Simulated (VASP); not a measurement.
# HfZr2Te6 (P-31m) in VASP: notebook

Runs on HfZr2Te6. Level: PBE. Tasks: single point.

All numbers are computed with VASP 6.6.1; they aren't measurements. Logs are shortened: lines on timing, memory, paths and dates and some standing lists are left out, and cuts for length are marked.

### 1 The cell of the first run

Symmetry: P-31m, No. 162, trigonal system. The conventional cell has a = 6.894 Å, b = 6.894 Å, c = 7.113 Å, α = 90.00°, β = 90.00°, γ = 120.00°. Within 3.8 Å of Zr (site symmetry 32) lie 6 Te at 2.92 Å. Hf (site symmetry -3m) has 6 Te at 2.90 Å within 3.8 Å. Within 3.8 Å of Te (site symmetry m) lie 1 Hf at 2.90 Å and 2 Zr at 2.92 Å.

### 2 Single point, PBE

File INCAR:

```
SYSTEM = HfZr2Te6
PREC     = Accurate       ! precision mode
ENCUT    = 520            ! plane-wave cutoff, eV
EDIFF    = 1E-7           ! SCF threshold, eV
ISMEAR   = 0              ! smearing method
SIGMA    = 0.2            ! smearing width, eV
LREAL    = .False.        ! projectors in reciprocal space
LASPH    = .True.         ! aspherical terms in the spheres
NELM     = 100            ! most SCF steps
ALGO     = Normal         ! electronic algorithm
ISIF     = 2              ! what is computed and relaxed
LWAVE    = .False.        ! write WAVECAR
LCHARG   = .True.         ! write CHGCAR
GGA      = PE             ! functional
LELF     = .True.         ! ELF
LVHAR    = .True.       
NBANDS   = 45             ! bands
```

File KPOINTS:

```
Automatic mesh
0
Gamma
  6 6 4
  0 0 0
```

File POSCAR:

```
HfZr2Te6
1.0
    6.8944168040      0.0000000000      0.0000000000
   -3.4472084020      5.9707400965      0.0000000000
    0.0000000000      0.0000000000      7.1133821000
Zr Hf Te
2 1 6
Direct
    0.3333333333      0.6666666667      0.0000000000
    0.6666666667      0.3333333333      0.0000000000
    0.0000000000      0.0000000000      0.0000000000
    0.6687410000      0.0000000000      0.7489540000
    0.3312590000      0.3312590000      0.7489540000
    1.0000000000      0.6687410000      0.7489540000
    0.3312590000      0.0000000000      0.2510460000
    1.0000000000      0.3312590000      0.2510460000
    0.6687410000      0.6687410000      0.2510460000
```

Potentials or basis: VASP PAW PBE potentials, release 64 (Zr_sv, Hf_pv, Te).

Command:

```console
$ cat potpaw_PBE.64/Zr_sv/POTCAR potpaw_PBE.64/Hf_pv/POTCAR potpaw_PBE.64/Te/POTCAR > POTCAR
$ mpirun -np 1 vasp_std > vasp.out
```

OUTCAR:

```text
SYSTEM = HfZr2Te6
   PREC = Accurate
   ENCUT = 520
   EDIFF = 1E-7
   ISMEAR = 0
   LREAL = .False.
   LASPH = .True.
   NELM = 100
   ISIF = 2
   GGA = PE

 ion  position               nearest neighbor table
   1  0.333  0.667  0.000-   7 2.92   6 2.92   8 2.92   4 2.92   5 2.92   9 2.92
   2  0.667  0.333  0.000-   4 2.92   8 2.92   6 2.92   7 2.92   9 2.92   5 2.92
   3  0.000  0.000  0.000-   5 2.90   6 2.90   8 2.90   9 2.90   4 2.90   7 2.90
   4  0.669  0.000  0.749-   3 2.90   2 2.92   1 2.92
   5  0.331  0.331  0.749-   3 2.90   1 2.92   2 2.92
   6  0.000  0.669  0.749-   3 2.90   1 2.92   2 2.92
   7  0.331  0.000  0.251-   3 2.90   1 2.92   2 2.92
   8  0.000  0.331  0.251-   3 2.90   2 2.92   1 2.92
   9  0.669  0.669  0.251-   3 2.90   2 2.92   1 2.92

  LATTYP: Found a hexagonal cell.
 ALAT       =     6.8944168040
 C/A-ratio  =     1.0317597996

  Lattice vectors:

 A1 = (   6.8944168040,   0.0000000000,   0.0000000000)
 A2 = (  -3.4472084020,   5.9707400965,   0.0000000000)
 A3 = (   0.0000000000,   0.0000000000,   7.1133821000)

Analysis of symmetry for initial positions (statically):
=====================================================================
 Subroutine PRICEL returns:
 Original cell was already a primitive cell.

 Routine SETGRP: Setting up the symmetry group for a
 hexagonal supercell.

 Subroutine GETGRP returns: Found 12 space group operations
 (whereof 12 operations were pure point group operations)
 out of a pool of 24 trial point group operations.

The static configuration has the point symmetry D_3d.

Analysis of symmetry for dynamics (positions and initial velocities):
=====================================================================
 Subroutine PRICEL returns:
 Original cell was already a primitive cell.

 Routine SETGRP: Setting up the symmetry group for a
 hexagonal supercell.

 Subroutine GETGRP returns: Found 12 space group operations
 (whereof 12 operations were pure point group operations)
 out of a pool of 24 trial point group operations.

The dynamic configuration has the point symmetry D_3d.

 Subroutine INISYM returns: Found 12 space group operations
 (whereof 12 operations are pure point group operations),
 and found     1 'primitive' translations

----------------------------------------------------------------------------------------

                                     Primitive cell

[... 109 lines left out ...]
   ISIF   =      2    stress and relaxation
   ISYM   =      2    0-nonsym 1-usesym 2-fastsym
   POTIM  = 0.5000    time-step for ionic-motion
   TEBEG  =    0.0;   TEEND  =   0.0 temperature during run
   PSTRESS=    0.0 pullay stress
   NELECT =      70.0000    total number of electrons
   NUPDOWN=      -1.0000    fix difference up-down
   EMIN   =  10.00;   EMAX   =-10.00  energy-range for DOS
   EFERMI =   0.00;   METHOD = LEGACY
   ISMEAR =     0;   SIGMA  =   0.20  broadening in eV -4-tet -1-fermi 0-gaus
   EFERMI_NEDOS =   21; number of points for ismear=-14 and -15
   IALGO  =     38    algorithm
   IMIX   =      4    mixing-type and parameters
     AMIX     =   0.40;   BMIX     =  1.00
     AMIX_MAG =   1.60;   BMIX_MAG =  1.00
  volume/ion in A,a.u.               =      32.54       219.56
  Fermi-wavevector in a.u.,A,eV,Ry     =   1.016031  1.920020 14.045549  1.032319
  Thomas-Fermi vector in A             =   2.149351
   LORBIT       =      0    0 simple, 1 ext, 2 COOP (PROOUT), +10 PAW based schemes
   GGA     = PE    functional components
   LHFCALC =     F    Hartree Fock is set to
   AEXX    =    0.0000 exact exchange contribution
   IVDW    =     0    specifies the selected vdW correction
   LEPSILON=     F    determine dielectric tensor
   LRPA    =     F    only Hartree local field effects (RPA)
 non-spin polarized calculation
 Gauss-broadening in eV      SIGMA  =   0.20
  energy-cutoff  :      520.00
  volume of cell :      292.82
 maximum number of plane-waves:      7932
 NGX is ok and might be reduce to    54
   NGX = 25   NGY = 25   NGZ = 27

 number of electron      69.9999999 magnetization

 Free energy of the ion-electron system (eV)
  ---------------------------------------------------
  ext. energy  EPLUGINS =         0.00000000
  ---------------------------------------------------
  free energy    TOTEN  =       -53.67132285 eV

  energy without entropy =      -53.62574084  energy(sigma->0) =      -53.64853184

 E-fermi :   5.3172     XC(G=0):  -9.1491

 val. band max:        5.2589671241   @ k =   0.1667  -0.0000   0.0000
 cond. band min:       5.3337404594   @ k =  -0.3333  -0.3333   0.2500
 fundamental gap:      0.0747733352
 Fermi energy:         5.3171534171

 k-point     1 :       0.0000    0.0000    0.0000
  band No.  band energies     occupation
      1     -44.3541      2.00000
      2     -44.3497      2.00000
      3     -26.2189      2.00000
      4     -26.2189      2.00000
      5     -26.1674      2.00000
      6     -22.4002      2.00000
[... 1141 lines left out ...]
     44       7.6473      0.00000
     45       8.8154      0.00000

------------------------ aborting loop because EDIFF is reached ----------------------------------------

  FORCE on cell =-STRESS in cart. coord.  units (eV):
  Direction    XX          YY          ZZ          XY          YZ          ZX
  --------------------------------------------------------------------------------------
  -------------------------------------------------------------------------------------
  Total       -0.1699288     -0.1699288      0.0869940      0.0000000      0.0000000     -0.0000000
  in kB       -0.9297704     -0.9297704      0.4759903      0.0000000      0.0000000     -0.0000000
  external PRESSURE =      -0.4611835 kB  Pullay stress =       0.0000000 kB

 VOLUME and BASIS-vectors are now :
 -----------------------------------------------------------------------------
  energy-cutoff  :      520.00
  volume of cell :      292.82
      direct lattice vectors                 reciprocal lattice vectors
     6.894416804  0.000000000  0.000000000     0.145044901  0.083741712  0.000000000
    -3.447208402  5.970740097  0.000000000     0.000000000  0.167483425  0.000000000
     0.000000000  0.000000000  7.113382100     0.000000000  0.000000000  0.140580105

 POSITION                                       TOTAL-FORCE (eV/Angst)
 -----------------------------------------------------------------------------------
     -0.00000      3.98049      0.00000         0.000000      0.000000      0.000000
      3.44721      1.99025      0.00000         0.000000      0.000000      0.000000
      0.00000      0.00000      0.00000         0.000000      0.000000      0.000000
      4.61058      0.00000      5.32760         0.020510     -0.000000     -0.018185
      1.14192      1.97786      5.32760        -0.010255     -0.017762     -0.018185
     -2.30529      3.99288      5.32760        -0.010255      0.017762     -0.018185
      2.28384      0.00000      1.78579        -0.020510      0.000000      0.018185
     -1.14192      1.97786      1.78579         0.010255     -0.017762      0.018185
      2.30529      3.99288      1.78579         0.010255      0.017762      0.018185
 -----------------------------------------------------------------------------------
    total drift:                               -0.000000      0.000000     -0.000000

  FREE ENERGIE OF THE ION-ELECTRON SYSTEM (eV)
  ---------------------------------------------------
  free  energy   TOTEN  =       -53.6713228457 eV

  energy  without entropy=      -53.6257408393  energy(sigma->0) =      -53.64853184
```

OSZICAR:

```text
N       E                     dE             d eps       ncg     rms          rms(c)
DAV:   1     0.493936734522E+03    0.49394E+03   -0.30730E+04  2288   0.134E+03
DAV:   2    -0.125340958425E+02   -0.50647E+03   -0.49431E+03  2690   0.312E+02
DAV:   3    -0.535511384686E+02   -0.41017E+02   -0.40462E+02  3019   0.727E+01
DAV:   4    -0.568112036414E+02   -0.32601E+01   -0.32516E+01  3720   0.174E+01
DAV:   5    -0.568979168620E+02   -0.86713E-01   -0.86695E-01  2913   0.259E+00    0.441E+01
DAV:   6    -0.538942600619E+02    0.30037E+01   -0.14430E+01  2426   0.119E+01    0.286E+01
DAV:   7    -0.537406139062E+02    0.15365E+00   -0.38853E+00  2872   0.595E+00    0.122E+01
DAV:   8    -0.536837338920E+02    0.56880E-01   -0.70524E-01  3120   0.277E+00    0.219E+00
DAV:   9    -0.536729257157E+02    0.10808E-01   -0.60411E-02  2787   0.983E-01    0.876E-01
DAV:  10    -0.536711264368E+02    0.17993E-02   -0.19840E-02  2528   0.559E-01    0.191E-01
DAV:  11    -0.536712725152E+02   -0.14608E-03   -0.17852E-03  3032   0.146E-01    0.263E-01
DAV:  12    -0.536713017612E+02   -0.29246E-04   -0.14252E-04  2992   0.421E-02    0.143E-01
DAV:  13    -0.536713192599E+02   -0.17499E-04   -0.14114E-04  2568   0.487E-02    0.236E-02
DAV:  14    -0.536713211216E+02   -0.18616E-05   -0.13067E-05  3032   0.133E-02    0.842E-03
DAV:  15    -0.536713218328E+02   -0.71117E-06   -0.86555E-07  2608   0.335E-03    0.522E-03
DAV:  16    -0.536713227206E+02   -0.88789E-06   -0.15097E-06  2216   0.430E-03    0.265E-03
DAV:  17    -0.536713228874E+02   -0.16673E-06   -0.71552E-08  1483   0.995E-04    0.136E-03
DAV:  18    -0.536713228457E+02    0.41724E-07   -0.23722E-08  1440   0.675E-04
   1 F= -.53671323E+02 E0= -.53648532E+02  d E =-.455820E-01
```

stdout:

```text
POSCAR found type information on POSCAR ZrHfTe
 POSCAR found :  3 types and       9 ions
 scaLAPACK will be used
 LDA part: xc-table for (Slater+PW92), standard interpolation
 POSCAR, INCAR and KPOINTS ok, starting setup
 FFT: planning ... GRIDC
 FFT: planning ... GRID_SOFT
 FFT: planning ... GRID
 WAVECAR not read
 entering main loop
```

Run time: 3.7 min. Hardware: 1 thread of Intel Xeon Platinum 8481C at 2.70GHz (Sapphire Rapids), shared host; peak memory 0.58 GiB.

What came out:

| Item | Value |
| --- | --- |
| Free energy | -53.6713 eV |
| Pressure | 0.0 GPa |
| Largest force | 0.027 eV/Å |
| Band gap on the k mesh | zero (bands 35 and 36 overlap by 0.59 eV) |

Forces in eV/Å, atoms in the order of the input:
```
Zr   0.000  0.000  0.000
Zr   0.000  0.000  0.000
Hf   0.000  0.000  0.000
Te   0.021  0.000 -0.018
Te  -0.010 -0.018 -0.018
Te  -0.010  0.018 -0.018
Te  -0.021  0.000  0.018
Te   0.010 -0.018  0.018
Te   0.010  0.018  0.018
```

Levels at points of the mesh, in eV from the Fermi level:
| k point | band 32 | band 33 | band 34 | band 35 | band 36 | band 37 | band 38 | band 39 |
| --- | --- | --- | --- | --- | --- | --- | --- | --- |
| (0.00, 0.00, 0.00) | -2.00 | -0.21 | 0.46 | 0.46 | 0.69 | 0.79 | 0.79 | 1.44 |
| (0.50, 0.00, 0.00) | -1.63 | -1.05 | -0.81 | -0.76 | 0.10 | 0.73 | 0.88 | 1.55 |
| (0.00, 0.00, 0.50) | -1.94 | -1.94 | 0.32 | 0.32 | 0.77 | 0.77 | 1.18 | 1.45 |
| (0.50, 0.00, 0.50) | -1.26 | -1.18 | -1.16 | -0.80 | -0.13 | 0.96 | 1.12 | 1.22 |

Caveat: spin-orbit coupling is left out, which moves the levels of the heavy elements; this functional lacks dispersion, which binds the layers, so the pressure and a relaxed spacing across them are unreliable.

(Part 1 of 2 ends here.)
